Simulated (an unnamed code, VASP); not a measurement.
**Ir: VASP beside the unnamed code**

```
Ir
1.0
     0.00000    2.73856    2.73856
     2.73856    0.00000    2.73856
     2.73856    2.73856    0.00000
Ir
2
Direct
  0.12500 0.12500 0.12500
  0.87500 0.87500 0.87500
```

Alike in both runs: task single point; functional LDA; k mesh 11 × 11 × 11; occupations fermi-dirac, width 0.1 eV; no spin polarisation.

```csv
,VASP,unnamed code
version,VASP 6.6.1,unnamed code
potentials or method,"VASP PAW LDA potentials, release 64 (Ir), cutoff 520 eV","plane waves (420 eV) with PAW, scalar-relativistic"
valence electrons in the cell,18,34
```

|  | VASP | unnamed code | unnamed code less VASP |
| --- | --- | --- | --- |
| pressure (GPa) | 0.1 | -0.1 | -0.22 |

LDA's correlation is that of Perdew and Zunger in VASP and of Perdew and Wang (1992) in the unnamed code. VASP's potentials hold 18 valence electrons a cell and the unnamed code's 34, so a difference there can come from the potentials and not from the codes.

Neither program's run includes spin-orbit coupling.
